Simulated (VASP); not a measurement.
# AlSi15C15 (a cell with a defect) in VASP: a series of runs

The runs below take AlSi15C15 (a cell with a defect) through single point, with PBE.

Program: VASP 6.6.1. These are calculated values, not measurements. Logs are shortened: lines on timing, memory, paths and dates and some standing lists are left out, and cuts for length are marked.

## (1) The cell of the first run

The cell holds a defect, 31 atoms: a = 6.188 Å, b = 6.188 Å, c = 10.129 Å, α = 90.00°, β = 90.00°, γ = 120.00°.

## (2) Single point, PBE, collinear spin

INCAR reads:

```
PREC = Accurate ; ENCUT = 520
EDIFF = 1E-6 ; ISMEAR = -1
SIGMA = 0.01 ; LREAL = Auto
LASPH = T ; NELM = 200
ALGO = Normal ; ISIF = 2
LWAVE = F ; LCHARG = F
ISPIN = 2 ; MAGMOM = 0 0 0 0 0 0 0 0 0 0 0 0 0.01 0 0 0.02 0 0.02 0 0 0.02 0.07 0.02 0 0.02 0.01 0.02 0.03 0.02 0.27 0
LORBIT = 11 ; NUPDOWN = 1.0
GGA = PE ; NELECT = 121.0
NBANDS = 86 ; GGA_COMPAT = F
```

KPOINTS reads:

```
regular mesh
0
Gamma
  1 1 1
```

POSCAR reads:

```
AlSi15C15
1.0
    6.1879230300      0.0000000600      0.0000000000
   -3.0939615600      5.3588985100      0.0000000000
    0.0000000000      0.0000000000     10.1287833600
Si Al C
15 1 15
Direct
    0.3341869117      0.1657909696      0.9397943131
    0.0036518912      0.0058493363      0.7114232523
   -0.0006135083     -0.0041478673      0.1869129719
    0.3333014299      0.6641096064      0.9370371211
    0.1761253993      0.8191793484      0.4338260425
    0.0035212042      0.5075770692      0.6886675084
   -0.0011633477      0.4919221730      0.1860073350
    0.8340197137      0.1657075513      0.9398332121
    0.6702431986      0.3386264839      0.4385374671
    0.5013890989      0.0014683932      0.6891599664
    0.4999501372     -0.0030976571      0.1884434618
    0.8340682588      0.6657539685      0.9383346116
    0.6453866080      0.8193584844      0.4338510208
    0.5054689396      0.5075130579      0.6886606962
    0.4960911368      0.4921042944      0.1859939080
    0.1683742665      0.3346137245      0.4353717365
    0.3364408740      0.1695202807      0.7497994310
    0.1650272167      0.3274829682      0.2359398869
    0.0010014509      0.0000238855     -0.0001834376
    0.3349718231      0.6680389586      0.7492988773
    0.1663724983      0.8299276394      0.2483679343
   -0.0069852904      0.5067052484      0.5044526888
    0.0009121842      0.5028596819     -0.0020585888
    0.8347435942      0.1695755104      0.7499017138
    0.6676033986      0.3329671119      0.2501829598
    0.5026473154      0.0034411866      0.5007622159
    0.5021330058      0.0024797950      0.0004880152
    0.8378476589      0.6738276426      0.7503791650
    0.6661768846      0.8300339989      0.2482730562
    0.5158719643      0.5068414645      0.5044290927
    0.5036473737      0.5028854278     -0.0021702508
```

Potentials or basis: VASP PAW PBE potentials, release 64 (Si, Al, C).

The run is started by

```console
> cat potpaw_PBE.64/Si/POTCAR potpaw_PBE.64/Al/POTCAR potpaw_PBE.64/C/POTCAR > POTCAR
> mpirun -np 1 vasp_gam > vasp.out
```

OUTCAR:

```text
PREC = Accurate
   ENCUT = 520
   EDIFF = 1E-6
   ISMEAR = -1
   LREAL = Auto
   LASPH = T
   NELM = 200
   ISIF = 2
   ISPIN = 2
   LORBIT = 11
   NUPDOWN = 1.0
   GGA = PE
   NELECT = 121.0

 ion  position               nearest neighbor table
   1  0.334  0.166  0.940-  27 1.88  19 1.89  31 1.90  17 1.92   2 2.91  15 3.05   3 3.08   4 3.09
                            11 3.09   8 3.09  12 3.09  12 3.09   8 3.09  10 3.10   4 3.10  14 3.13
   2  0.004  0.006  0.711-  28 1.82  24 1.82  17 1.83   8 2.91   1 2.91  12 2.93   6 3.09  14 3.09
                            10 3.10  10 3.10  14 3.11   6 3.11
   3  0.999  0.996  0.187-  18 1.85  21 1.89  29 1.89  19 1.90   7 3.07  15 3.07  12 3.08   1 3.08
                             8 3.08  11 3.09  11 3.09  16 3.10  15 3.12   7 3.12   5 3.14  13 3.14
   4  0.333  0.664  0.937-  31 1.88  23 1.89  20 1.90  27 1.92  14 3.07   6 3.07   1 3.09   8 3.09
                            12 3.09  10 3.09   7 3.09  12 3.09  15 3.09   8 3.10   1 3.10  11 3.11
   5  0.176  0.819  0.434-  22 1.83  26 1.88  21 1.88  13 2.90  16 2.97  11 3.03   9 3.06   7 3.06
                             6 3.08  10 3.12   3 3.14   9 3.14  16 3.21
   6  0.004  0.508  0.689-  22 1.87  20 1.88  28 1.89  24 1.91  10 3.07   4 3.07   5 3.08  12 3.08
                            14 3.08   2 3.09   9 3.10  14 3.11   2 3.11  10 3.12   8 3.14  16 3.14
   7  0.999  0.492  0.186-  18 1.84  25 1.89  23 1.91  21 1.92   8 3.05   5 3.06   3 3.07  16 3.07
                            11 3.08  15 3.08   4 3.09  12 3.10   9 3.11  15 3.11  11 3.11   3 3.12
   8  0.834  0.166  0.940-  27 1.88  19 1.88  23 1.90  24 1.92   2 2.91   7 3.05   3 3.08   4 3.09
                            11 3.09   1 3.09  12 3.09  12 3.09   1 3.09   4 3.10  10 3.10   6 3.14
   9  0.670  0.339  0.439-  30 1.85  22 1.85  26 1.90  25 1.91  13 3.05   5 3.06  16 3.09  16 3.10
                             6 3.10  14 3.10  15 3.10   7 3.11  10 3.12  11 3.13   5 3.14  13 3.14
  10  0.501  0.001  0.689-  17 1.89  20 1.89  24 1.89  26 1.91   6 3.07  14 3.07   4 3.09   1 3.10
                             2 3.10   8 3.10   2 3.10   9 3.12  14 3.12   6 3.12   5 3.12  13 3.12
  11  0.500  0.997  0.188-  29 1.89  21 1.89  27 1.90  25 1.91  13 3.03   5 3.03   7 3.08  15 3.08
                             8 3.09   1 3.09   3 3.09   3 3.09   4 3.11  15 3.11   7 3.11   9 3.13
  12  0.834  0.666  0.938-  23 1.87  31 1.87  19 1.90  28 1.90   2 2.93   3 3.08   6 3.08  14 3.08
                             1 3.09   4 3.09   8 3.09   8 3.09  15 3.09   4 3.09   1 3.09   7 3.10
  13  0.645  0.819  0.434-  30 1.83  26 1.88  29 1.88   5 2.90  16 2.98  11 3.03   9 3.05  15 3.06
                            14 3.08  10 3.12   3 3.14   9 3.14  16 3.21
  14  0.505  0.508  0.689-  30 1.87  20 1.88  28 1.89  17 1.91  10 3.07   4 3.07  13 3.08   6 3.08
                            12 3.08   2 3.09   9 3.10   6 3.11   2 3.11  10 3.12   1 3.13  16 3.14
  15  0.496  0.492  0.186-  18 1.84  25 1.89  31 1.91  29 1.92   1 3.05  13 3.06   3 3.07  11 3.08
                             7 3.08  16 3.08  12 3.09   4 3.09   9 3.10   7 3.11  11 3.11   3 3.12
  16  0.168  0.335  0.435-  22 1.99  30 1.99  18 2.02   5 2.97  13 2.98   7 3.07  15 3.08   9 3.09
                             9 3.10   3 3.10  14 3.14   6 3.14  13 3.21   5 3.21
  17  0.336  0.170  0.750-   2 1.83  10 1.89  14 1.91   1 1.92
  18  0.165  0.327  0.236-   7 1.84  15 1.84   3 1.85  16 2.02
  19  0.001  0.000  1.000-   8 1.88   1 1.89   3 1.90  12 1.90
  20  0.335  0.668  0.749-  14 1.88   6 1.88  10 1.89   4 1.90
  21  0.166  0.830  0.248-   5 1.88  11 1.89   3 1.89   7 1.92
  22  0.993  0.507  0.504-   5 1.83   9 1.85   6 1.87  16 1.99
  23  0.001  0.503  0.998-  12 1.87   4 1.89   8 1.90   7 1.91
  24  0.835  0.170  0.750-   2 1.82  10 1.89   6 1.91   8 1.92
  25  0.668  0.333  0.250-  15 1.89   7 1.89  11 1.91   9 1.91
  26  0.503  0.003  0.501-   5 1.88  13 1.88   9 1.90  10 1.91
  27  0.502  0.002  0.000-   1 1.88   8 1.88  11 1.90   4 1.92
  28  0.838  0.674  0.750-   2 1.82   6 1.89  14 1.89  12 1.90
  29  0.666  0.830  0.248-  13 1.88  11 1.89   3 1.89  15 1.92
  30  0.516  0.507  0.504-  13 1.83   9 1.85  14 1.87  16 1.99
  31  0.504  0.503  0.998-  12 1.87   4 1.88   1 1.90  15 1.91

  LATTYP: Found a hexagonal cell.
 ALAT       =     6.1879230300
 C/A-ratio  =     1.6368631786

  Lattice vectors:

 A1 = (   6.1879230300,   0.0000000600,   0.0000000000)
 A2 = (  -3.0939615600,   5.3588985100,   0.0000000000)
 A3 = (   0.0000000000,   0.0000000000,  10.1287833600)

Analysis of symmetry for initial positions (statically):
=====================================================================
 Subroutine PRICEL returns:
 Original cell was already a primitive cell.

 Routine SETGRP: Setting up the symmetry group for a
 hexagonal supercell.

 Subroutine GETGRP returns: Found  1 space group operations
 (whereof  1 operations were pure point group operations)
 out of a pool of 24 trial point group operations.

The static configuration has the point symmetry C_1 .

Analysis of symmetry for dynamics (positions and initial velocities):
[... 159 lines left out ...]
   EDIFF  = 0.1E-05   stopping-criterion for ELM
   LREAL  =      T    real-space projection
   EDIFFG = 0.1E-04   stopping-criterion for IOM
   NSW    =      0    number of steps for IOM
   IBRION =     -1    ionic relax: 0-MD 1-quasi-New 2-CG
   NFREE  =      0    steps in history (QN), initial steepest desc. (CG)
   ISIF   =      2    stress and relaxation
   ISYM   =      2    0-nonsym 1-usesym 2-fastsym
   POTIM  = 0.5000    time-step for ionic-motion
   TEBEG  =    0.0;   TEEND  =   0.0 temperature during run
   PSTRESS=    0.0 pullay stress
   NELECT =     121.0000    total number of electrons
   NUPDOWN=       1.0000    fix difference up-down
   EMIN   =  10.00;   EMAX   =-10.00  energy-range for DOS
   EFERMI =   0.00;   METHOD = LEGACY
   ISMEAR =    -1;   SIGMA  =   0.01  broadening in eV -4-tet -1-fermi 0-gaus
   EFERMI_NEDOS =   21; number of points for ismear=-14 and -15
   IALGO  =     38    algorithm
   IMIX   =      4    mixing-type and parameters
     AMIX     =   0.40;   BMIX     =  1.00
     AMIX_MAG =   1.60;   BMIX_MAG =  1.00
  volume/ion in A,a.u.               =      10.83        73.12
  Fermi-wavevector in a.u.,A,eV,Ry     =   1.164870  2.201285 18.462039  1.356922
  Thomas-Fermi vector in A             =   2.301403
   LORBIT       =     11    0 simple, 1 ext, 2 COOP (PROOUT), +10 PAW based schemes
   GGA     = PE    functional components
   LHFCALC =     F    Hartree Fock is set to
   AEXX    =    0.0000 exact exchange contribution
   IVDW    =     0    specifies the selected vdW correction
   LEPSILON=     F    determine dielectric tensor
   LRPA    =     F    only Hartree local field effects (RPA)
 spin polarized calculation
  energy-cutoff  :      520.00
  volume of cell :      335.88
 maximum number of plane-waves:      4519
 NGX is ok and might be reduce to    48
   NGX = 23   NGY = 23   NGZ = 37

 number of electron     121.0000000 magnetization       0.9999918

 Free energy of the ion-electron system (eV)
  ---------------------------------------------------
  ext. energy  EPLUGINS =         0.00000000
  ---------------------------------------------------
  free energy    TOTEN  =      -228.44061601 eV

  energy without entropy =     -228.44057428  energy(sigma->0) =     -228.44059514

 E-fermi :   7.8141     XC(G=0): -11.0260

 val. band max:        7.7300031056   @ k =   0.0000   0.0000   0.0000
 cond. band min:       7.8982878209   @ k =   0.0000   0.0000   0.0000
 fundamental gap:      0.1682847153
 Fermi energy:         8.0055323828

 spin component 1

 k-point     1 :       0.0000    0.0000    0.0000
  band No.  band energies     occupation
      1      -7.4081      1.00000
      2      -6.3062      1.00000
      3      -6.0189      1.00000
      4      -4.1360      1.00000
      5      -4.1212      1.00000
      6      -4.0912      1.00000
[... 64 lines left out ...]
     71      12.0514      0.00000
     72      12.1143      0.00000
 Fermi energy:         7.8141454651

 spin component 2

 k-point     1 :       0.0000    0.0000    0.0000
  band No.  band energies     occupation
      1      -7.3577      1.00000
      2      -6.2530      1.00000
      3      -5.9811      1.00000
      4      -4.0738      1.00000
      5      -4.0605      1.00000
      6      -4.0391      1.00000
[... 64 lines left out ...]
     71      12.0762      0.00000
     72      12.1206      0.00000
 [bands above 72 left out]

------------------------ aborting loop because EDIFF is reached ----------------------------------------

  FORCE on cell =-STRESS in cart. coord.  units (eV):
  Direction    XX          YY          ZZ          XY          YZ          ZX
  --------------------------------------------------------------------------------------
  -------------------------------------------------------------------------------------
  Total       -1.1063351    -13.6285923    -25.8917582     -0.4163587      1.7435994     -0.0127518
  in kB       -5.2773945    -65.0105533   -123.5078055     -1.9860971      8.3172464     -0.0608282
  external PRESSURE =     -64.5985844 kB  Pullay stress =       0.0000000 kB

 VOLUME and BASIS-vectors are now :
 -----------------------------------------------------------------------------
  energy-cutoff  :      520.00
  volume of cell :      335.88
      direct lattice vectors                 reciprocal lattice vectors
     6.187923030  0.000000060  0.000000000     0.161605112  0.093302757  0.000000000
    -3.093961560  5.358898510  0.000000000    -0.000000002  0.186605511  0.000000000
     0.000000000  0.000000000 10.128783360     0.000000000  0.000000000  0.098728541

 POSITION                                       TOTAL-FORCE (eV/Angst)
 -----------------------------------------------------------------------------------
      1.55497      0.88846      9.51897        -0.005818     -0.005017      0.001146
      0.00450      0.03135      7.20585         0.007780     -0.001033      0.009772
      3.10300      5.33667      1.89320        -0.007880      0.002442     -0.003814
      0.00771      3.55890      9.49105        -0.006213      0.004191      0.004019
     -1.44466      4.38990      4.39413         0.009555     -0.001933     -0.002164
     -1.54864      2.72005      6.97536         0.004245     -0.004104      0.003174
[... 23 lines left out ...]
      1.62403      2.71611      5.10925         0.008312     -0.009093      0.005050
      1.56062      2.69491     10.10680         0.009224     -0.000919      0.003366
 -----------------------------------------------------------------------------------
    total drift:                               -0.052548     -0.026327      0.021148

  FREE ENERGIE OF THE ION-ELECTRON SYSTEM (eV)
  ---------------------------------------------------
  free  energy   TOTEN  =      -228.4406160072 eV

  energy  without entropy=     -228.4405742753  energy(sigma->0) =     -228.44059514

 total charge

# of ion       s       p       d       tot
------------------------------------------
    1        0.666   0.963   0.000   1.629
    2        0.687   0.947   0.000   1.633
    3        0.663   0.968   0.000   1.631
    4        0.666   0.963   0.000   1.629
    5        0.712   0.920   0.000   1.632
    6        0.661   0.963   0.000   1.625
[... 23 lines left out ...]
   30        0.805   1.749   0.000   2.555
   31        0.790   1.758   0.000   2.548
--------------------------------------------------
tot         22.375  41.128   0.000  63.503

 magnetization (x)

# of ion       s       p       d       tot
------------------------------------------
    1       -0.001   0.004   0.000   0.003
    2       -0.001   0.002   0.000   0.001
    3       -0.001   0.000   0.000  -0.001
    4       -0.001   0.005   0.000   0.003
    5       -0.001  -0.001   0.000  -0.002
    6       -0.001   0.002   0.000   0.002
[... 23 lines left out ...]
   30        0.000   0.004   0.000   0.004
   31        0.002   0.049   0.000   0.051
--------------------------------------------------
tot          0.012   0.559   0.000   0.571
```

Run time: 2.5 min. Hardware: 1 thread of Intel Xeon (Emerald Rapids), shared host; peak memory 0.56 GiB.

Results:

```
Free energy                                           : -228.4406 eV
Largest force                                         : 0.020 eV/Å
Net moment                                            : 1.00 μB per cell
Site moments                                          : Si +0.00, -0.00 (each value once); Al +0.00; C +0.03, +0.04, +0.05, +0.01, +0.06, +0.02, +0.00 (each value once) μB
Valence electrons inside the program's atomic spheres : Si 1.63, 1.62, 1.65 (each value once); Al 0.80; C 2.55, 2.57, 2.56, 2.54, 2.52, 2.58 (each value once)
```

Forces in eV/Å, atoms in the order of the input:
```
Si  -0.006 -0.005  0.001
Si   0.008 -0.001  0.010
Si  -0.008  0.002 -0.004
Si  -0.006  0.004  0.004
Si   0.010 -0.002 -0.002
Si   0.004 -0.004  0.003
Si  -0.009  0.004  0.007
Si  -0.005 -0.003  0.005
Si   0.004 -0.001  0.008
Si   0.007  0.003  0.003
Si  -0.007  0.004  0.004
Si  -0.008  0.006  0.004
Si  -0.012 -0.003 -0.004
Si   0.010 -0.001  0.001
Si  -0.010  0.001  0.002
Al   0.002  0.009 -0.002
C    0.000  0.007 -0.004
C    0.003  0.007  0.002
C   -0.003  0.000  0.000
C   -0.005 -0.007 -0.008
C   -0.006  0.007 -0.010
C   -0.013 -0.010  0.003
C    0.012 -0.003 -0.003
C   -0.003  0.003 -0.010
C    0.003  0.002 -0.006
C    0.008  0.011 -0.004
C    0.008 -0.009 -0.005
C   -0.006 -0.019 -0.002
C    0.011  0.006  0.000
C    0.008 -0.009  0.005
C    0.009 -0.001  0.003
```

Caveat: the k points lie up to 1.17 Å⁻¹ apart, too coarse for converged energies, forces and pressures; the cell carries a net charge on a neutralising background, which shifts energy and pressure; the cell is charged against a uniform background, so pressure and absolute levels hang on convention; the total moment is fixed, so each spin has its own Fermi level and the state may be an excited one.

(Continued in part 2 of 2.)
